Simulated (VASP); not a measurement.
# CoO (R-3m) in VASP: a series of runs

The runs below take CoO through single point, with PBE.

Program: VASP 6.6.1. These are calculated values, not measurements. Logs are shortened: lines on timing, memory, paths and dates and some standing lists are left out, and cuts for length are marked.

**1. The cell of the first run**

It takes space group R-3m (No. 166, trigonal). The conventional cell has a = 3.011 Å, b = 3.011 Å, c = 7.320 Å, α = 90.00°, β = 90.00°, γ = 120.00°. Within 2.8 Å of Co (site symmetry -3m) lie 6 O at 2.12 Å. Within 2.8 Å of O (site symmetry -3m) lie 6 Co at 2.12 Å.

**2. Single point, PBE**

Input file INCAR:

```
  ALGO = Normal
  EDIFF = 1E-6
  ENCUT = 520
  GGA = PE
  ISIF = 2
  ISMEAR = 0
  LASPH = T
  LCHARG = F
  LREAL = F
  LWAVE = F
  NBANDS = 14
  NELM = 60
  PREC = Accurate
  SIGMA = 0.1
```

Input file KPOINTS:

```
k-points
0
Gamma
  18 18 18
```

Input file POSCAR:

```
CoO
1.0
    1.5054695445      0.8691832468      2.4399269062
   -1.5054695445      0.8691832468      2.4399269062
    0.0000000000     -1.7383664936      2.4399269062
Co O
1 1
Direct
    0.0000000000      0.0000000000      0.0000000000
    0.5000000000      0.5000000000      0.5000000000
```

Potentials or basis: VASP PAW PBE potentials, release 64 (Co, O).

Started as:

```console
cat potpaw_PBE.64/Co/POTCAR potpaw_PBE.64/O/POTCAR > POTCAR
mpirun -np 1 vasp_std > vasp.out
```

OUTCAR:

```text
EDIFF = 1E-6
   ENCUT = 520
   GGA = PE
   ISIF = 2
   ISMEAR = 0
   LASPH = T
   LREAL = F
   NELM = 60
   PREC = Accurate

 ion  position               nearest neighbor table
   1  0.000  0.000  0.000-   2 2.12   2 2.12   2 2.12   2 2.12   2 2.12   2 2.12
   2  0.500  0.500  0.500-   1 2.12   1 2.12   1 2.12   1 2.12   1 2.12   1 2.12

  LATTYP: Found a trigonal (rhomboedric) cell.
 ALAT       =     2.9958573687
 COS(alpha) =     0.4949531368

  Lattice vectors:

 A1 = (   1.5054695445,   0.8691832468,   2.4399269062)
 A2 = (  -1.5054695445,   0.8691832468,   2.4399269062)
 A3 = (   0.0000000000,  -1.7383664936,   2.4399269062)

Analysis of symmetry for initial positions (statically):
=====================================================================
 Subroutine PRICEL returns:
 Original cell was already a primitive cell.

 Routine SETGRP: Setting up the symmetry group for a
 trigonal (rhombohedral) supercell.

 Subroutine GETGRP returns: Found 12 space group operations
 (whereof 12 operations were pure point group operations)
 out of a pool of 12 trial point group operations.

The static configuration has the point symmetry D_3d.

Analysis of symmetry for dynamics (positions and initial velocities):
=====================================================================
 Subroutine PRICEL returns:
 Original cell was already a primitive cell.

 Routine SETGRP: Setting up the symmetry group for a
 trigonal (rhombohedral) supercell.

 Subroutine GETGRP returns: Found 12 space group operations
 (whereof 12 operations were pure point group operations)
 out of a pool of 12 trial point group operations.

The dynamic configuration has the point symmetry D_3d.

 Subroutine INISYM returns: Found 12 space group operations
 (whereof 12 operations are pure point group operations),
 and found     1 'primitive' translations

----------------------------------------------------------------------------------------

                                     Primitive cell

  volume of cell :      19.1563

  direct lattice vectors                    reciprocal lattice vectors
     1.505469544  0.869183247  2.439926906     0.332122295  0.191750896  0.136616114
    -1.505469544  0.869183247  2.439926906    -0.332122295  0.191750896  0.136616114
     0.000000000 -1.738366494  2.439926906     0.000000000 -0.383501793  0.136616114

  length of vectors
     2.995857369  2.995857369  2.995857369     0.407108816  0.407108816  0.407108816

  position of ions in fractional coordinates (direct lattice)
     0.000000000  0.000000000  0.000000000
     0.500000000  0.500000000  0.500000000

  ion indices of the primitive-cell ions
   primitive index   ion index
                 1           1
                 2           2

----------------------------------------------------------------------------------------

 KPOINTS: k-points

Automatic generation of k-mesh.
 Grid dimensions read from file:
 generate k-points for:   18   18   18

 Generating k-lattice:

  Cartesian coordinates                     Fractional coordinates (reciprocal lattice)
     0.018451239  0.010652828  0.007589784     0.055555556  0.000000000  0.000000000
    -0.018451239  0.010652828  0.007589784     0.000000000  0.055555556  0.000000000
     0.000000000 -0.021305655  0.007589784     0.000000000  0.000000000  0.055555556

  Length of vectors
     0.022617156  0.022617156  0.022617156

  Shift w.r.t. Gamma in fractional coordinates (k-lattice)
     0.000000000  0.000000000  0.000000000

 Subroutine IBZKPT returns following result:
 ===========================================

 Found    580 irreducible k-points:

 Following reciprocal coordinates:
            Coordinates               Weight
  0.000000  0.000000  0.000000      1.000000
  0.055556  0.000000 -0.000000      6.000000
  0.111111  0.000000 -0.000000      6.000000
  0.166667  0.000000 -0.000000      6.000000
  0.222222  0.000000  0.000000      6.000000
  0.277778  0.000000  0.000000      6.000000
[... 16 lines left out ...]
 -0.277778  0.055556 -0.000000     12.000000
 -0.222222  0.055556 -0.000000     12.000000
 [... further k-points ...]
   k-points           NKPTS =    580   k-points in BZ     NKDIM =    580   number of bands    NBANDS=     14
   number of dos      NEDOS =    301   number of ions     NIONS =      2
   total plane-waves  NPLWV =  13824
   dimension x,y,z NGX =    24 NGY =   24 NGZ =   24
   dimension x,y,z NGXF=    48 NGYF=   48 NGZF=   48
   ions per type =               1   1
   NGX,Y,Z   is equivalent  to a cutoff of  13.32, 13.32, 13.32 a.u.
   NGXF,Y,Z  is equivalent  to a cutoff of  26.64, 26.64, 26.64 a.u.
 SYSTEM =  unknown system
   PREC   = accura    normal or accurate (medium, high low for compatibility)
   ISTART =      0    job   : 0-new  1-cont  2-samecut
   ICHARG =      2    charge: 1-file 2-atom 10-const
   ISPIN  =      1    spin polarized calculation?
   LNONCOLLINEAR =      F non collinear calculations
   LSORBIT =      F    spin-orbit coupling
   LASPH  =      T    aspherical Exc in radial PAW
   ENCUT  =  520.0 eV  38.22 Ry    6.18 a.u.   5.57  5.57  5.57*2*pi/ulx,y,z
   NELM   =     60;   NELMIN=  2; NELMDL= -5     # of ELM steps
   EDIFF  = 0.1E-05   stopping-criterion for ELM
   LREAL  =      F    real-space projection
   EDIFFG = 0.1E-04   stopping-criterion for IOM
   NSW    =      0    number of steps for IOM
   IBRION =     -1    ionic relax: 0-MD 1-quasi-New 2-CG
   NFREE  =      0    steps in history (QN), initial steepest desc. (CG)
   ISIF   =      2    stress and relaxation
   ISYM   =      2    0-nonsym 1-usesym 2-fastsym
   POTIM  = 0.5000    time-step for ionic-motion
   TEBEG  =    0.0;   TEEND  =   0.0 temperature during run
   PSTRESS=    0.0 pullay stress
   NELECT =      15.0000    total number of electrons
   NUPDOWN=      -1.0000    fix difference up-down
   EMIN   =  10.00;   EMAX   =-10.00  energy-range for DOS
   EFERMI =   0.00;   METHOD = LEGACY
   ISMEAR =     0;   SIGMA  =   0.10  broadening in eV -4-tet -1-fermi 0-gaus
   EFERMI_NEDOS =   21; number of points for ismear=-14 and -15
   IALGO  =     38    algorithm
   IMIX   =      4    mixing-type and parameters
     AMIX     =   0.40;   BMIX     =  1.00
     AMIX_MAG =   1.60;   BMIX_MAG =  1.00
  volume/ion in A,a.u.               =       9.58        64.64
  Fermi-wavevector in a.u.,A,eV,Ry     =   1.508927  2.851458 30.978555  2.276860
  Thomas-Fermi vector in A             =   2.619316
   LORBIT       =      0    0 simple, 1 ext, 2 COOP (PROOUT), +10 PAW based schemes
   GGA     = PE    functional components
   LHFCALC =     F    Hartree Fock is set to
   AEXX    =    0.0000 exact exchange contribution
   IVDW    =     0    specifies the selected vdW correction
   LEPSILON=     F    determine dielectric tensor
   LRPA    =     F    only Hartree local field effects (RPA)
 non-spin polarized calculation
 Gauss-broadening in eV      SIGMA  =   0.10
  energy-cutoff  :      520.00
  volume of cell :       19.16
 maximum number of plane-waves:       534
   NGX = 11   NGY = 11   NGZ = 11

 number of electron      15.0000006 magnetization

 Free energy of the ion-electron system (eV)
  ---------------------------------------------------
  ext. energy  EPLUGINS =         0.00000000
  ---------------------------------------------------
  free energy    TOTEN  =       -12.60375676 eV

  energy without entropy =      -12.58775470  energy(sigma->0) =      -12.59575573

 E-fermi :   7.8352     XC(G=0): -12.4691

 val. band max:        7.8343622351   @ k =  -0.3889  -0.4444   0.2222
 cond. band min:       7.8353273519   @ k =   0.2778   0.2778   0.1667
 fundamental gap:      0.0009651168
 Fermi energy:         7.8352294917

 k-point     1 :       0.0000    0.0000    0.0000
  band No.  band energies     occupation
      1     -12.5510      2.00000
      2       4.4789      2.00000
      3       4.4789      2.00000
      4       4.5256      2.00000
      5       6.4420      2.00000
      6       6.4420      2.00000
      7       6.4784      2.00000
      8       6.8308      2.00000
      9       6.8308      2.00000
     10       9.2139      0.00000
     11      24.9326      0.00000
     12      26.5094      0.00000
     13      26.5094      0.00000
     14      26.7119      0.00000

 k-point     2 :       0.0556    0.0000   -0.0000
  band No.  band energies     occupation
      1     -12.5199      2.00000
      2       4.2310      2.00000
      3       4.3586      2.00000
      4       4.4009      2.00000
      5       6.4779      2.00000
      6       6.4962      2.00000
      7       6.5191      2.00000
      8       6.9546      2.00000
      9       6.9562      2.00000
     10       9.4256      0.00000
     11      24.2477      0.00000
     12      26.4159      0.00000
     13      26.5882      0.00000
     14      26.9050      0.00000

 k-point     3 :       0.1111    0.0000   -0.0000
  band No.  band energies     occupation
      1     -12.4290      2.00000
      2       3.6254      2.00000
      3       4.0682      2.00000
      4       4.1095      2.00000
      5       6.5612      2.00000
      6       6.5871      2.00000
      7       6.6295      2.00000
      8       7.2768      2.00000
      9       7.2795      2.00000
     10       9.9726      0.00000
     11      23.0109      0.00000
     12      26.0628      0.00000
     13      26.2251      0.00000
     14      27.3252      0.00000

 k-point     4 :       0.1667    0.0000   -0.0000
  band No.  band energies     occupation
      1     -12.2856      2.00000
      2       2.8744      2.00000
      3       3.7154      2.00000
      4       3.7569      2.00000
      5       6.6757      2.00000
      6       6.7025      2.00000
      7       6.7619      2.00000
      8       7.6950      1.95259
      9       7.6966      1.95013
     10      10.6906      0.00000
     11      21.7025      0.00000
     12      25.3894      0.00000
     13      25.5310      0.00000
     14      27.6191      0.00000

 k-point     5 :       0.2222    0.0000    0.0000
  band No.  band energies     occupation
      1     -12.1029      2.00000
      2       2.1002      2.00000
      3       3.3652      2.00000
      4       3.4074      2.00000
      5       6.8136      2.00000
      6       6.8412      2.00000
      7       6.9124      2.00000
      8       8.1331      0.00003
      9       8.1346      0.00002
     10      11.4460      0.00000
     11      20.4611      0.00000
[... 276 lines left out ...]
 k-point    22 :      -0.3333    0.0556    0.0000
  band No.  band energies     occupation
      1     -11.6230      2.00000
      2       0.5888      2.00000
      3       2.7014      2.00000
      4       2.7604      2.00000
      5       7.1109      2.00000
      6       7.1648      2.00000
      7       7.3846      2.00000
      8       8.7435      0.00000
      9       9.1703      0.00000
     10      12.9911      0.00000
     11      18.2881      0.00000
     12      22.2808      0.00000
     13      22.8829      0.00000
     14      28.9788      0.00000

 k-point    23 :      -0.2778    0.0556   -0.0000
  band No.  band energies     occupation
      1     -11.8149      2.00000
      2       1.1472      2.00000
      3       2.9170      2.00000
      4       3.0151      2.00000
      5       6.9667      2.00000
      6       7.0190      2.00000
      7       7.2360      2.00000
      8       8.3808      0.00000
      9       8.8853      0.00000
     10      12.4876      0.00000
     11      19.0734      0.00000
     12      22.8572      0.00000
     13      23.6350      0.00000
     14      28.7163      0.00000

 k-point    24 :      -0.2222    0.0556   -0.0000
  band No.  band energies     occupation
      1     -12.0174      2.00000
      2       1.8085      2.00000
      3       3.1907      2.00000
      4       3.3313      2.00000
      5       6.8182      2.00000
      6       6.8745      2.00000
      7       7.0761      2.00000
      8       7.9755      0.04723
      9       8.5189      0.00000
     10      11.8300      0.00000
     11      20.0919      0.00000
     12      23.5272      0.00000
     13      24.5640      0.00000
     14      28.4820      0.00000

 [... further k-points ...]

------------------------ aborting loop because EDIFF is reached ----------------------------------------

  FORCE on cell =-STRESS in cart. coord.  units (eV):
  Direction    XX          YY          ZZ          XY          YZ          ZX
  --------------------------------------------------------------------------------------
  -------------------------------------------------------------------------------------
  Total       -2.2368071     -2.2368071     -2.1600019      0.0000000      0.0000000     -0.0000000
  in kB     -187.0801552   -187.0801552   -180.6563893      0.0000000      0.0000000     -0.0000000
  external PRESSURE =    -184.9388999 kB  Pullay stress =       0.0000000 kB

 VOLUME and BASIS-vectors are now :
 -----------------------------------------------------------------------------
  energy-cutoff  :      520.00
  volume of cell :       19.16
      direct lattice vectors                 reciprocal lattice vectors
     1.505469544  0.869183247  2.439926906     0.332122295  0.191750896  0.136616114
    -1.505469544  0.869183247  2.439926906    -0.332122295  0.191750896  0.136616114
     0.000000000 -1.738366494  2.439926906     0.000000000 -0.383501793  0.136616114

 POSITION                                       TOTAL-FORCE (eV/Angst)
 -----------------------------------------------------------------------------------
      0.00000      0.00000      0.00000        -0.000000      0.000000     -0.000000
      0.00000      0.00000      3.65989         0.000000     -0.000000      0.000000
 -----------------------------------------------------------------------------------
    total drift:                               -0.000000      0.000000     -0.000000

  FREE ENERGIE OF THE ION-ELECTRON SYSTEM (eV)
  ---------------------------------------------------
  free  energy   TOTEN  =       -12.6037567613 eV

  energy  without entropy=      -12.5877546992  energy(sigma->0) =      -12.59575573
```

Wall time 2.5 min (1 thread of Intel Xeon 8259CL, shared host); peak memory 0.25 GiB.

What came out:

- Free energy: -12.6038 eV
- Pressure: -18.5 GPa
- Band gap on the k mesh: zero (an odd number of electrons rules out a gap without spin polarisation)

Caveat: the cell stands under tension; an odd number of electrons without spin polarisation forces a metal; a magnetic or distorted state may lie lower; the run has no spin polarisation; semilocal functionals often make such compounds metallic where correlation or magnetic order opens a gap, which also shifts bond lengths.

**3. Single point, PBE, collinear spin, zero start**

Input file INCAR:

```
PREC = Accurate
ENCUT = 520
EDIFF = 1E-7
ISMEAR = 0
SIGMA = 0.1
LREAL = F
LASPH = T
NELM = 150
ALGO = Normal
ISIF = 2
LWAVE = F
LCHARG = T
ISPIN = 2
MAGMOM = 0 0
LORBIT = 11
NUPDOWN = 0.0
LMAXMIX = 4
GGA = PE
LELF = T
LVHAR = T
NBANDS = 18
```

Input file KPOINTS:

```
regular mesh
0
Gamma
  18 18 18
```

POSCAR is that of step 2.

Potentials or basis: VASP PAW PBE potentials, release 64 (Co, O).

Started as:

```console
cat potpaw_PBE.64/Co/POTCAR potpaw_PBE.64/O/POTCAR > POTCAR
mpirun -np 1 vasp_std > vasp.out
```

It took 7.6 min on 1 thread of Intel Xeon 8259CL, shared host; peak memory 0.37 GiB.

It converged, with:

```yaml
Free_energy: -12.6038 eV
Pressure: -18.4 GPa
Net_moment: 0.00 μB per cell
Valence_electrons_inside_the_program's_atomic_spheres: Co 7.92; O 4.92
```

Stress tensor (GPa, compression positive):
```
-18.66   0.00   0.00
  0.00 -18.66   0.00
  0.00   0.00 -18.01
```

Caveat: the cell stands under tension; the total moment is fixed, so each spin has its own Fermi level.

**4. Single point, PBE, collinear spin, ferromagnetic start**

Input file INCAR:

```
  PREC = Accurate
  ENCUT = 520
  EDIFF = 1E-7
  ISMEAR = 0
  SIGMA = 0.1
  LREAL = F
  LASPH = T
  NELM = 150
  ALGO = Normal
  ISIF = 2
  LWAVE = F
  LCHARG = F
  ISPIN = 2
  MAGMOM = 2.62 0.29
  LORBIT = 11
  LMAXMIX = 4
  GGA = PE
  NBANDS = 18
```

Input file KPOINTS:

```
Automatic mesh
0
Gamma
  18 18 18
```

POSCAR is that of step 3.

Started as:

```console
cat potpaw_PBE.64/Co/POTCAR potpaw_PBE.64/O/POTCAR > POTCAR
mpirun -np 1 vasp_std > vasp.out
```

It took 9 min on 1 thread of Intel Xeon 8259CL, shared host; peak memory 0.37 GiB.

Results (log left out):

| Quantity | Value |
| --- | --- |
| Free energy | -13.0566 eV |
| Pressure | -0.6 GPa |
| Net moment | 2.89 μB per cell |
| Site moments | Co +2.54; O +0.29 μB |
| Valence electrons inside the program's atomic spheres | Co 7.81; O 4.98 |

Stress tensor (GPa, compression positive):
```
-0.41  0.00  0.00
 0.00 -0.41  0.00
 0.00  0.00 -0.92
```

Levels at points of the mesh, in eV from the Fermi level:
Spin up:
```
           k point  band 7  band 8  band 9  band 10  band 11  band 12
(0.00, 0.00, 0.00)   -3.09   -3.09   -3.03     1.05    16.89    18.14
(0.50, 0.00, 0.00)   -1.79    0.13    0.14     5.11     9.40    13.49
(0.50, 0.50, 0.00)   -2.39   -2.06   -2.04     5.93     9.88    11.73
(0.50, 0.50, 0.50)   -1.75    0.14    0.14     5.05     9.51    13.40
```
Spin down:
```
           k point  band 3  band 4  band 5  band 6  band 7  band 8  band 9  band 10
(0.00, 0.00, 0.00)   -2.61   -2.56   -1.12   -1.12   -1.10    0.05    0.05     1.59
(0.50, 0.00, 0.00)   -4.69   -4.64   -0.15   -0.13    0.18    2.71    2.73     5.39
(0.50, 0.50, 0.00)   -3.88   -3.83   -2.25    0.12    0.13    0.53    1.00     6.78
(0.50, 0.50, 0.50)   -4.71   -4.71   -0.11   -0.11    0.18    2.73    2.73     5.33
```

Caveat: a cell with one magnetic atom can't hold antiferromagnetic order, which such compounds often take; semilocal functionals often make such compounds metallic where correlation or magnetic order opens a gap, which also shifts bond lengths. With open d or f shells a metallic result of PBE can be an artefact of self-interaction; +U or a hybrid may open a gap.

**5. Overview**

| spin | fixed moment (μB) | gap on the mesh (eV) | pressure (GPa) | moment (μB) |
| --- | --- | --- | --- | --- |
| off | - | none | -18.5 | - |
| collinear, zero start | 0.0 | - | -18.4 | 0.00 |
| collinear, ferromagnetic start | - | none | -0.6 | 2.89 |

Alike in all rows: task single point; level PBE; potentials or basis VASP PAW PBE potentials, release 64 (Co, O); cell as given; k mesh 18 × 18 × 18; cutoff (eV) 520; smearing gaussian 0.1 eV.

Caveats: the cell stands under tension (at least some runs); semilocal functionals often make such compounds metallic where correlation or magnetic order opens a gap, which also shifts bond lengths (at least some runs); an odd number of electrons without spin polarisation forces a metal (at least some runs); a magnetic or distorted state may lie lower (at least some runs); the total moment is fixed, so each spin has its own Fermi level (at least some runs); a cell with one magnetic atom can't hold antiferromagnetic order, which such compounds often take (at least some runs).

Absolute energies hang on the potentials; compare differences alone.
